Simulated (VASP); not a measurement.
# Mg in VASP: single point with PBE

Aim: the single point of Mg with PBE.

Everything below comes from runs of VASP 6.6.1. Logs are shortened: lines on timing, memory, paths and dates and some standing lists are left out, and cuts for length are marked.

### 1 The cell of the first run

The cell holds a sublattice, 1 atom: a = 3.415 Å, b = 3.415 Å, c = 3.415 Å, α = 90.00°, β = 90.00°, γ = 90.00°.

### 2 Single point, PBE

Contents of INCAR:

```
PREC = Accurate
ENCUT = 520
EDIFF = 1E-6
ISMEAR = 0
SIGMA = 0.1
LREAL = F
LASPH = T
NELM = 120
ALGO = Normal
ISIF = 2
LWAVE = F
LCHARG = T
GGA = PE
LELF = T
LVHAR = T
NBANDS = 7
GGA_COMPAT = F
```

Contents of KPOINTS:

```
regular mesh
0
Gamma
  10 10 10
```

Contents of POSCAR:

```
Mg
1.0
    3.4153260000      0.0000000000      0.0000000000
    0.0000000000      3.4153260000      0.0000000000
    0.0000000000      0.0000000000      3.4153260000
Mg
1
Direct
    0.5000000000      0.5000000000      0.5000000000
```

Potentials or basis: VASP PAW PBE potentials, release 64 (Mg).

Command:

```
> cat potpaw_PBE.64/Mg/POTCAR > POTCAR
> mpirun -np 1 vasp_std > vasp.out
```

OUTCAR:

```text
PREC = Accurate
   ENCUT = 520
   EDIFF = 1E-6
   ISMEAR = 0
   LREAL = F
   LASPH = T
   NELM = 120
   ISIF = 2
   GGA = PE

 ion  position               nearest neighbor table
   1  0.500  0.500  0.500-

  LATTYP: Found a simple cubic cell.
 ALAT       =     3.4153260000

  Lattice vectors:

 A1 = (   3.4153260000,   0.0000000000,   0.0000000000)
 A2 = (   0.0000000000,   3.4153260000,   0.0000000000)
 A3 = (   0.0000000000,   0.0000000000,   3.4153260000)

Analysis of symmetry for initial positions (statically):
=====================================================================
 Subroutine PRICEL returns:
 Original cell was already a primitive cell.

 Routine SETGRP: Setting up the symmetry group for a
 simple cubic supercell.

 Subroutine GETGRP returns: Found 48 space group operations
 (whereof 48 operations were pure point group operations)
 out of a pool of 48 trial point group operations.

The static configuration has the point symmetry O_h .

Analysis of symmetry for dynamics (positions and initial velocities):
=====================================================================
 Subroutine PRICEL returns:
 Original cell was already a primitive cell.

 Routine SETGRP: Setting up the symmetry group for a
 simple cubic supercell.

 Subroutine GETGRP returns: Found 48 space group operations
 (whereof 48 operations were pure point group operations)
 out of a pool of 48 trial point group operations.

The dynamic configuration has the point symmetry O_h .

 Subroutine INISYM returns: Found 48 space group operations
 (whereof 48 operations are pure point group operations),
 and found     1 'primitive' translations

----------------------------------------------------------------------------------------

                                     Primitive cell

  volume of cell :      39.8379

  direct lattice vectors                    reciprocal lattice vectors
     3.415326000  0.000000000  0.000000000     0.292797818  0.000000000  0.000000000
     0.000000000  3.415326000  0.000000000     0.000000000  0.292797818  0.000000000
     0.000000000  0.000000000  3.415326000     0.000000000  0.000000000  0.292797818

  length of vectors
     3.415326000  3.415326000  3.415326000     0.292797818  0.292797818  0.292797818

  position of ions in fractional coordinates (direct lattice)
     0.500000000  0.500000000  0.500000000

  ion indices of the primitive-cell ions
   primitive index   ion index
                 1           1

----------------------------------------------------------------------------------------

 KPOINTS: regular mesh

Automatic generation of k-mesh.
 Grid dimensions read from file:
 generate k-points for:   10   10   10

 Generating k-lattice:

  Cartesian coordinates                     Fractional coordinates (reciprocal lattice)
     0.029279782  0.000000000  0.000000000     0.100000000  0.000000000  0.000000000
     0.000000000  0.029279782  0.000000000     0.000000000  0.100000000  0.000000000
     0.000000000  0.000000000  0.029279782     0.000000000  0.000000000  0.100000000

  Length of vectors
     0.029279782  0.029279782  0.029279782

  Shift w.r.t. Gamma in fractional coordinates (k-lattice)
     0.000000000  0.000000000  0.000000000

 Subroutine IBZKPT returns following result:
 ===========================================

 Found     56 irreducible k-points:

 Following reciprocal coordinates:
            Coordinates               Weight
  0.000000  0.000000  0.000000      1.000000
  0.100000  0.000000  0.000000      6.000000
  0.200000  0.000000  0.000000      6.000000
  0.300000  0.000000  0.000000      6.000000
  0.400000  0.000000  0.000000      6.000000
  0.500000  0.000000  0.000000      3.000000
[... 16 lines left out ...]
  0.200000  0.100000  0.100000     24.000000
  0.300000  0.100000  0.100000     24.000000
 [... further k-points ...]
   k-points           NKPTS =     56   k-points in BZ     NKDIM =     56   number of bands    NBANDS=      7
   number of dos      NEDOS =    301   number of ions     NIONS =      1
   total plane-waves  NPLWV =  21952
   dimension x,y,z NGX =    28 NGY =   28 NGZ =   28
   dimension x,y,z NGXF=    56 NGYF=   56 NGZF=   56
   ions per type =               1
   NGX,Y,Z   is equivalent  to a cutoff of  13.63, 13.63, 13.63 a.u.
   NGXF,Y,Z  is equivalent  to a cutoff of  27.26, 27.26, 27.26 a.u.
 SYSTEM =  unknown system
   PREC   = accura    normal or accurate (medium, high low for compatibility)
   ISTART =      0    job   : 0-new  1-cont  2-samecut
   ICHARG =      2    charge: 1-file 2-atom 10-const
   ISPIN  =      1    spin polarized calculation?
   LNONCOLLINEAR =      F non collinear calculations
   LSORBIT =      F    spin-orbit coupling
   LASPH  =      T    aspherical Exc in radial PAW
   ENCUT  =  520.0 eV  38.22 Ry    6.18 a.u.   6.35  6.35  6.35*2*pi/ulx,y,z
   NELM   =    120;   NELMIN=  2; NELMDL= -5     # of ELM steps
   EDIFF  = 0.1E-05   stopping-criterion for ELM
   LREAL  =      F    real-space projection
   EDIFFG = 0.1E-04   stopping-criterion for IOM
   NSW    =      0    number of steps for IOM
   IBRION =     -1    ionic relax: 0-MD 1-quasi-New 2-CG
   NFREE  =      0    steps in history (QN), initial steepest desc. (CG)
   ISIF   =      2    stress and relaxation
   ISYM   =      2    0-nonsym 1-usesym 2-fastsym
   POTIM  = 0.5000    time-step for ionic-motion
   TEBEG  =    0.0;   TEEND  =   0.0 temperature during run
   PSTRESS=    0.0 pullay stress
   NELECT =       2.0000    total number of electrons
   NUPDOWN=      -1.0000    fix difference up-down
   EMIN   =  10.00;   EMAX   =-10.00  energy-range for DOS
   EFERMI =   0.00;   METHOD = LEGACY
   ISMEAR =     0;   SIGMA  =   0.10  broadening in eV -4-tet -1-fermi 0-gaus
   EFERMI_NEDOS =   21; number of points for ismear=-14 and -15
   IALGO  =     38    algorithm
   IMIX   =      4    mixing-type and parameters
     AMIX     =   0.40;   BMIX     =  1.00
     AMIX_MAG =   1.60;   BMIX_MAG =  1.00
  volume/ion in A,a.u.               =      39.84       268.84
  Fermi-wavevector in a.u.,A,eV,Ry     =   0.603929  1.141261  4.962459  0.364730
  Thomas-Fermi vector in A             =   1.657093
   LORBIT       =      0    0 simple, 1 ext, 2 COOP (PROOUT), +10 PAW based schemes
   GGA     = PE    functional components
   LHFCALC =     F    Hartree Fock is set to
   AEXX    =    0.0000 exact exchange contribution
   IVDW    =     0    specifies the selected vdW correction
   LEPSILON=     F    determine dielectric tensor
   LRPA    =     F    only Hartree local field effects (RPA)
 non-spin polarized calculation
 Gauss-broadening in eV      SIGMA  =   0.10
  energy-cutoff  :      520.00
  volume of cell :       39.84
 maximum number of plane-waves:      1108
 NGX is ok and might be reduce to    28
   NGX = 13   NGY = 13   NGZ = 13

 number of electron       2.0000000 magnetization

 Free energy of the ion-electron system (eV)
  ---------------------------------------------------
  ext. energy  EPLUGINS =         0.00000000
  ---------------------------------------------------
  free energy    TOTEN  =        -0.91097797 eV

  energy without entropy =       -0.90612933  energy(sigma->0) =       -0.90855365

 E-fermi :   0.2480     XC(G=0):  -6.8725

 val. band max:        0.2287801133   @ k =   0.5000   0.3000   0.1000
 cond. band min:       0.2703057699   @ k =   0.4000   0.1000   0.1000
 fundamental gap:      0.0415256567
 Fermi energy:         0.2480339766

 k-point     1 :       0.0000    0.0000    0.0000
  band No.  band energies     occupation
      1      -4.6371      2.00000
      2       7.2155      0.00000
      3       7.2155      0.00000
      4       7.4887      0.00000
      5       7.4887      0.00000
      6       7.4887      0.00000
      7      10.6986      0.00000

 k-point     2 :       0.1000    0.0000    0.0000
  band No.  band energies     occupation
      1      -4.5103      2.00000
      2       5.3329      0.00000
      3       7.3267      0.00000
      4       7.5997      0.00000
      5       7.5997      0.00000
      6       8.9477      0.00000
      7      11.4327      0.00000

 k-point     3 :       0.2000    0.0000    0.0000
  band No.  band energies     occupation
      1      -4.1314      2.00000
      2       3.3688      0.00000
      3       7.6519      0.00000
      4       7.9310      0.00000
      5       7.9310      0.00000
      6       9.8065      0.00000
      7      13.4065      0.00000

 k-point     4 :       0.3000    0.0000    0.0000
  band No.  band energies     occupation
      1      -3.5074      2.00000
      2       1.5807      0.00000
      3       8.1566      0.00000
      4       8.4741      0.00000
      5       8.4741      0.00000
      6      10.5478      0.00000
      7      13.2721      0.00000

 k-point     5 :       0.4000    0.0000    0.0000
  band No.  band energies     occupation
      1      -2.6642      2.00000
      2       0.0310      1.99786
      3       8.7279      0.00000
      4       9.1882      0.00000
      5       9.1882      0.00000
      6      11.3794      0.00000
      7      11.8777      0.00000

 k-point     6 :       0.5000    0.0000    0.0000
  band No.  band energies     occupation
      1      -1.9337      2.00000
      2      -0.9361      2.00000
      3       9.0300      0.00000
      4       9.7207      0.00000
      5       9.7207      0.00000
      6      11.1170      0.00000
      7      11.1170      0.00000

 k-point     7 :       0.1000    0.1000    0.0000
  band No.  band energies     occupation
      1      -4.3835      2.00000
      2       5.1955      0.00000
      3       5.7836      0.00000
      4       7.7106      0.00000
      5       8.3408      0.00000
      6       9.9745      0.00000
      7      11.8613      0.00000
[... 121 lines left out ...]
 k-point    20 :       0.5000    0.4000    0.0000
  band No.  band energies     occupation
      1       0.0881      1.97633
      2       0.8523      0.00000
      3       2.5629      0.00000
      4       3.9024      0.00000
      5      11.3595      0.00000
      6      12.6561      0.00000
      7      13.1766      0.00000

 k-point    21 :       0.5000    0.5000    0.0000
  band No.  band energies     occupation
      1       1.0591      0.00000
      2       1.3693      0.00000
      3       1.3693      0.00000
      4       3.1375      0.00000
      5      11.9312      0.00000
      6      12.9710      0.00000
      7      12.9710      0.00000

 k-point    22 :       0.1000    0.1000    0.1000
  band No.  band energies     occupation
      1      -4.2567      2.00000
      2       5.3086      0.00000
      3       5.3086      0.00000
      4       6.5092      0.00000
      5      10.0805      0.00000
      6      10.0805      0.00000
      7      12.1812      0.00000

 k-point    23 :       0.2000    0.1000    0.1000
  band No.  band energies     occupation
      1      -3.8783      2.00000
      2       3.5729      0.00000
      3       5.6436      0.00000
      4       6.6244      0.00000
      5      10.3862      0.00000
      6      11.3600      0.00000
      7      13.2799      0.00000

 k-point    24 :       0.3000    0.1000    0.1000
  band No.  band energies     occupation
      1      -3.2548      2.00000
      2       1.8129      0.00000
      3       6.1816      0.00000
      4       7.1830      0.00000
      5      10.7756      0.00000
      6      11.4680      0.00000
      7      11.6985      0.00000

 [... further k-points ...]

------------------------ aborting loop because EDIFF is reached ----------------------------------------

  FORCE on cell =-STRESS in cart. coord.  units (eV):
  Direction    XX          YY          ZZ          XY          YZ          ZX
  --------------------------------------------------------------------------------------
  -------------------------------------------------------------------------------------
  Total       -0.9640499     -0.9640499     -0.9640499     -0.0000000      0.0000000     -0.0000000
  in kB      -38.7715896    -38.7715896    -38.7715896     -0.0000000      0.0000000     -0.0000000
  external PRESSURE =     -38.7715896 kB  Pullay stress =       0.0000000 kB

 VOLUME and BASIS-vectors are now :
 -----------------------------------------------------------------------------
  energy-cutoff  :      520.00
  volume of cell :       39.84
      direct lattice vectors                 reciprocal lattice vectors
     3.415326000  0.000000000  0.000000000     0.292797818  0.000000000  0.000000000
     0.000000000  3.415326000  0.000000000     0.000000000  0.292797818  0.000000000
     0.000000000  0.000000000  3.415326000     0.000000000  0.000000000  0.292797818

 POSITION                                       TOTAL-FORCE (eV/Angst)
 -----------------------------------------------------------------------------------
      1.70766      1.70766      1.70766         0.000000      0.000000      0.000000
 -----------------------------------------------------------------------------------
    total drift:                               -0.000000     -0.000000      0.000000

  FREE ENERGIE OF THE ION-ELECTRON SYSTEM (eV)
  ---------------------------------------------------
  free  energy   TOTEN  =        -0.9109779723 eV

  energy  without entropy=       -0.9061293258  energy(sigma->0) =       -0.90855365
```

It took 22 s on 1 thread of Intel Xeon 8259CL, shared host; peak memory 0.16 GiB.

Results:

```yaml
Free_energy: -0.9110 eV
Pressure: -3.9 GPa
Band_gap_on_the_k_mesh: zero (bands 1 and 2 overlap by 4.52 eV)
```

Levels at points of the mesh, in eV from the Fermi level:
| k point | band 1 | band 2 | band 3 | band 4 |
| --- | --- | --- | --- | --- |
| (0.00, 0.00, 0.00) | -4.89 | 6.97 | 6.97 | 7.24 |
| (0.50, 0.00, 0.00) | -2.18 | -1.18 | 8.78 | 9.47 |
| (0.50, 0.50, 0.00) | 0.81 | 1.12 | 1.12 | 2.89 |
| (0.50, 0.50, 0.50) | 3.33 | 3.33 | 3.33 | 4.76 |
